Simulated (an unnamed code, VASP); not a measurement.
# GaN in VASP and in the unnamed code

File INCAR:

```
SYSTEM = GaN
PREC = Accurate
ENCUT = 520
EDIFF = 1E-6
ISMEAR = 0
SIGMA = 0.05
LREAL = .False.
LASPH = .True.
NELM = 120
ALGO = Normal
ISIF = 2
LWAVE = .False.
LCHARG = .True.
LDIPOL = .True.
IDIPOL = 3
DIPOL = 0.5 0.5 0.374
GGA = PE
IVDW = 12
LELF = .True.
LVHAR = .True.
LVACPOTAV = .True.
NBANDS = 26
GGA_COMPAT = .False.
NELMDL = -8
```

KPOINTS

```
Automatic mesh
0
Gamma
  9 9 1
  0 0 0
```

The input POSCAR:

```
GaN
1.0
    3.2065727982      0.0000000000      0.0000000000
   -1.6032863991      2.7769735023      0.0000000000
    0.0000000000      0.0000000000     17.5000000000
Ga N
2 2
Direct
    0.3333333333      0.6666666667      0.2571428571
    1.0000000000      1.0000000000      0.4914285714
    0.6666666667      0.3333333333      0.2571428571
    0.6666666667      1.3333333333      0.4914285714
```

Input for the unnamed code:

```yaml
crystal:
  lattice:
    - [3.2065727982, 0.0, 0.0]
    - [-1.6032863991, 2.7769735023, 0.0]
    - [0.0, 0.0, 17.5]
  atoms:
    - { symbol: Ga, position: [0.3333333333, 0.6666666667, 0.2571428571] }
    - { symbol: "N", position: [0.6666666667, 0.3333333333, 0.2571428571] }
    - { symbol: Ga, position: [1.0, 1.0, 0.4914285714] }
    - { symbol: "N", position: [0.6666666667, 1.3333333333, 0.4914285714] }
basis:
  ecutwfc: 420
kpoints:
  mp_grid: { grid: [9, 9, 1] }
hamiltonian:
  xc: pbe
  pseudopotentials: { kind: paw, paw: { folder: soft_1 } }
  dispersion: d3bj
scf:
  occupations: { method: gaussian, width: 0.05 }
output:
  forces: true
  eigenvalues: true
efield:
  axis: 3
  dipole_correction: true
  ramp_width: 0.04
```

Alike in both runs: task single point; functional PBE; dispersion D3(BJ); k mesh 9 × 9 × 1; occupations gaussian, width 0.05 eV; no spin polarisation.

|  | VASP | unnamed code |
| --- | --- | --- |
| version | VASP 6.6.1 | unnamed code |
| potentials or method | VASP PAW PBE potentials, release 64 (Ga_d, N) | scalar-relativistic, plane waves, PAW |
| plane-wave cutoff (eV) | 520 | 420 |
| valence electrons in the cell | 36 | 36 |

|  | VASP | unnamed code | unnamed code less VASP |
| --- | --- | --- | --- |
| gap on the k mesh at the Fermi level (eV) | 1.75 | 1.75 | 0.000 |
| least direct gap on the mesh (eV) | 2.16 | 2.15 | -0.012 |
| rms of the force components (eV/Å) | 0.022 | 0.022 | +0.0001 |

How long it took:

- unnamed code: 4 s of wall time on 1 thread of an Arm Neoverse V2, started by `dft run input.yaml --threads 1 --pin off --max-ram 3072MiB --backend cpu --events-out ev --progress --plain --runs-dir out`.

Each run was timed once on a shared host, so it is rough. A run may also have computed things that aren't shown. The unnamed code was a development build. These times show the scale of the cost.
